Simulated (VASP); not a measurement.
Set up this calculation in VASP 6.6.1, as the native input.

| Quantity | Value |
| --- | --- |
| Task | single point |
| Functional | PBE |
| Potentials or basis | VASP PAW PBE potentials, release 64 (Al, Rh_pv) |
| Cutoff | 400 eV |
| k mesh | 4 × 4 × 1 |
| Occupations | gaussian, width 0.1 eV |
| Spin | no spin polarisation |
| Dipole correction | yes |
| Further INCAR settings | ALGO = Normal; EDIFF = 1e-06; NBANDS = 16; NELMDL = -8 |

The structure of AlRh lies in POSCAR:

```
AlRh
1.0
    3.3651178418      0.0000000000      0.0000000000
    0.0000000000      3.3651178418      0.0000000000
    0.0000000000      0.0000000000     23.8000000000
Al Rh
1 1
Direct
    0.0000000000      0.0000000000      0.2941176471
    0.5000000000      0.5000000000      0.2941176471
```

The cell was generated, and may not be a known phase.

These files were run (other wordings do the same):

INCAR

```
PREC = Accurate
ENCUT = 400
EDIFF = 1E-6
ISMEAR = 0
SIGMA = 0.1
LREAL = F
LASPH = T
NELM = 120
ALGO = Normal
ISIF = 2
LWAVE = F
LCHARG = F
LDIPOL = T
IDIPOL = 3
DIPOL = 0.5 0.5 0.294
GGA = PE
NBANDS = 16
GGA_COMPAT = F
NELMDL = -8
```

KPOINTS

```
regular mesh
0
Gamma
  4 4 1
```

Potentials or basis: VASP PAW PBE potentials, release 64 (Al, Rh_pv).

Command:

```console
$ cat potpaw_PBE.64/Al/POTCAR potpaw_PBE.64/Rh_pv/POTCAR > POTCAR
$ mpirun -np 1 vasp_std > vasp.out
```

Results of the run:

```
Band gap on the k mesh : zero (bands 9 and 10 overlap by 0.20 eV)
```

Caveat: the k points lie up to 0.47 Å⁻¹ apart.

It took 35 s on 1 thread of Intel Xeon 8481C, on a shared host, peak memory 0.28 GiB.
